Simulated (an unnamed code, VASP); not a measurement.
Two plane-wave programs on Ti3SnO8

```
Ti Sn O
1.0
     3.83891    0.00000    0.00000
     0.00000    3.83891    0.00000
     0.00000    0.00000   10.04377
Ti Sn O
3 1 8
Direct
  0.50000 0.50000 0.50000
  0.00000 0.50000 0.26278
  0.50000 0.00000 0.73722
  0.00000 0.00000 0.00000
  0.00000 0.50000 0.45986
  0.50000 0.00000 0.93903
  0.00000 0.00000 0.21677
  0.50000 0.50000 0.69739
  0.00000 0.50000 0.06097
  0.50000 0.00000 0.54014
  0.00000 0.00000 0.78323
  0.50000 0.50000 0.30261
```

Alike in both runs: functional PBE; k mesh 8 × 8 × 4; occupations gaussian, width 0.02 eV; no spin polarisation.

The unnamed code relaxed the structure, and its values are those at the end. VASP's run is a single point on that final structure, the one shown.

|  | VASP | unnamed code |
| --- | --- | --- |
| version | VASP 6.6.1 | unnamed code |
| potentials or method | VASP PAW PBE potentials, release 64 (Ti_sv, Sn_d, O) | scalar-relativistic, plane waves, PAW |
| plane-wave cutoff (eV) | 520 | 420 |
| valence electrons in the cell | 98 | 98 |

VASP gave:

* gap on the k mesh at the Fermi level (eV): 2.11
* least direct gap on the mesh (eV): 2.27
* pressure (GPa): 0.6
* rms of the force components (eV/Å): 0.009

**Question.** What did the unnamed code give for the same quantities?

**Answer.** gap on the k mesh at the Fermi level (eV): 2.14; least direct gap on the mesh (eV): 2.29; pressure (GPa): 0.0; rms of the force components (eV/Å): 0.001.

The functional is the same, so the differences come from potentials, cutoffs and numerics.

Time and hardware:

|  | unnamed code | VASP |
| --- | --- | --- |
| wall time | 17 s | not given |
| run on | 4 threads | 1 core |
| processor | AMD EPYC 9R45 (Zen 5) | AMD EPYC 9R45 (Zen 5) |
| launch command | `dft run input.yaml --threads 4 --pin off --max-ram 8192MiB --backend cpu --events-out ev --progress --plain --runs-dir out` | `mpirun -np 1 vasp_std > vasp.out` |

Each time is that of a single run on a shared host, so it is rough. The unnamed code's time covers its whole relaxation, of 4 steps. The unnamed code was a development build.
